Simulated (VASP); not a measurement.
K, 1 atom in the cell. It takes space group P2/m (No. 10, monoclinic). The conventional cell has a = 9.796 Å, b = 4.274 Å, c = 9.824 Å, α = 90.00°, β = 90.70°, γ = 90.00°. Within 5.6 Å of K (site symmetry 2/m) lie 2 K at 4.27 Å.  This cell differs from its parent crystal: strained.

| Item | Value |
| --- | --- |
| Program | VASP 6.6.1 |
| Task | single point |
| Functional | PBE |
| Potentials or basis | VASP PAW PBE potentials, release 64 (K_sv) |
| Cutoff | 520 eV |
| k mesh | 4 × 4 × 8 |
| Occupations | gaussian, width 0.1 eV |
| Spin | no spin polarisation |
| Dipole correction | no |
| Further INCAR settings | ALGO = Fast; EDIFF = 1e-06; NBANDS = 10 |

Potentials or basis: VASP PAW PBE potentials, release 64 (K_sv).

Launch:

```console
$ cat potpaw_PBE.64/K_sv/POTCAR > POTCAR
$ mpirun -np 1 vasp_std > vasp.out
```

Hardware: 1 thread of AMD EPYC 7R43 64-Core Processor (Zen 3) (shared host).

**Question.** How long does it take, and how much memory?

**Answer.** Run time: 5.6 min on 1 thread of AMD EPYC 7R43 64-Core Processor (Zen 3), on a shared host, peak memory 0.54 GiB. Counts: scf iterations 16, k points 50.
